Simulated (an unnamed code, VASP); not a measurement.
## PbO in VASP and in the unnamed code

```
Pb O
1.0
     4.22600    0.00000    0.00000
     0.00000    4.22600    0.00000
     0.00000    0.00000   30.74933
Pb O
2 2
Direct
  0.50000 0.00000 0.46075
  0.00000 0.50000 0.53925
  0.00000 0.00000 0.50000
  0.50000 0.50000 0.50000
```

Alike in both runs: task single point; functional PBE; dispersion D3(BJ); k mesh 6 × 6 × 1; occupations gaussian, width 0.02 eV; no spin polarisation.

```csv
,VASP,unnamed code
version,VASP 6.6.1,unnamed code
potentials or method,"VASP PAW PBE potentials, release 64 (Pb_d, O)","scalar-relativistic, plane waves, PAW"
plane-wave cutoff (eV),520,420
valence electrons in the cell,40,40
```

|  | VASP | unnamed code | unnamed code less VASP |
| --- | --- | --- | --- |
| gap on the k mesh at the Fermi level (eV) | 2.22 | 2.23 | +0.015 |
| least direct gap on the mesh (eV) | 2.22 | 2.23 | +0.015 |
| rms of the force components (eV/Å) | 0.391 | 0.401 | +0.0103 |

Neither program's run includes spin-orbit coupling.

How long it took:

|  | VASP | unnamed code |
| --- | --- | --- |
| wall time | not given | 6.7 s |
| run on | 1 core | 1 thread |
| processor | Intel Xeon Platinum 8559C (Emerald Rapids) | Intel Xeon Platinum 8375C (Ice Lake) |
| launch command | `mpirun -np 1 vasp_std > vasp.out` | `dft run input.yaml --threads 1 --pin off --max-ram 3072MiB --backend cpu --events-out ev --progress --plain --runs-dir out` |

Each run was timed once on a shared host, so it is rough. A time includes anything else that the run computed. The unnamed code was a development build. These times show the scale of the cost.
